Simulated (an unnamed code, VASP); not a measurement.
## KI: VASP beside the unnamed code

Contents of INCAR:

```
SYSTEM = KI
PREC = Accurate ; ENCUT = 400
EDIFF = 1E-8 ; ISMEAR = -1
SIGMA = 0.01 ; LREAL = .FALSE.
LASPH = .TRUE. ; NELM = 120
ALGO = Normal ; ISIF = 2
LWAVE = .FALSE. ; LCHARG = .FALSE.
GGA = PS ; LEFG = .TRUE.
NBANDS = 15 ; GGA_COMPAT = .FALSE.
```

KPOINTS

```
Automatic mesh
0
G
  8 8 8
  0 0 0
```

The input POSCAR:

```
KI
1.0
    0.0000000000      3.5950410000      3.5245500000
    3.5950410000      0.0000000000      3.5245500000
    3.5950410000      3.5950410000      0.0000000000
K I
1 1
Direct
    0.0000000000      0.0000000000      0.0000000000
    0.5000000000      0.5000000000      0.5000000000
```

Input for the unnamed code:

```yaml
crystal:
  lattice:
    - [0.0, 3.595041, 3.52455]
    - [3.595041, 0.0, 3.52455]
    - [3.595041, 3.595041, 0.0]
  atoms:
    - { symbol: K, position: [0.0, 0.0, 0.0] }
    - { symbol: I, position: [0.5, 0.5, 0.5] }
kpoints:
  mp_grid: { grid: [8, 8, 8] }
scf:
  occupations: { method: fermi_dirac, width: 0.01 }
hamiltonian:
  xc: pbesol
  pseudopotentials: { kind: paw }
output:
  forces: true
  stress: true
  eigenvalues: true
  efg: { contact_densities: true }
```

Change from the starting cell: equal xx and yy strain of +2 %, PAW files.

Alike in both runs: task electric field gradients; functional PBEsol; k mesh 8 × 8 × 8; occupations fermi-dirac, width 0.01 eV; no spin polarisation.

|  | VASP | unnamed code |
| --- | --- | --- |
| version | VASP 6.6.1 | unnamed code |
| potentials or method | VASP PAW PBE potentials, release 64 (K_sv, I) | PAW with the unnamed code's default frozen-core files, scalar-relativistic |
| plane-wave cutoff (eV) | 400 | 420 |
| valence electrons in the cell | 16 | 26 |

The unnamed code gave:

* gap on the k mesh at the Fermi level (eV): 3.75
* pressure (GPa): -0.6
* traceless stress, the component that is largest in VASP (GPa): 0.26
* size of Vzz on the site where it differs most (V/Å²): 3.3

Task: What did VASP give for the same quantities?

Result: gap on the k mesh at the Fermi level (eV): 3.75; pressure (GPa): -0.6; traceless stress, the component that is largest in VASP (GPa): 0.26; size of Vzz on the site where it differs most (V/Å²): 3.4.

VASP's potentials were made for PBE, not for PBEsol. VASP's potentials hold 16 valence electrons a cell and the unnamed code's 26, so a difference there can come from the potentials and not from the codes.

Neither program's run includes spin-orbit coupling.

Cost of the runs:

|  | VASP | unnamed code |
| --- | --- | --- |
| wall time | not given | 5.1 s |
| run on | 1 core | 1 thread |
| processor | Intel Xeon 8259CL | Intel Xeon Platinum 8375C (Ice Lake) |
| launch command | `mpirun -np 1 vasp_std > vasp.out` | `dft run input.yaml --threads 1 --pin off --max-ram 3072MiB --backend cpu --events-out ev --progress --plain --runs-dir out` |

Each run was timed once on a host shared with other jobs, which can slow it. A time includes anything else that the run computed. The unnamed code was a development build.
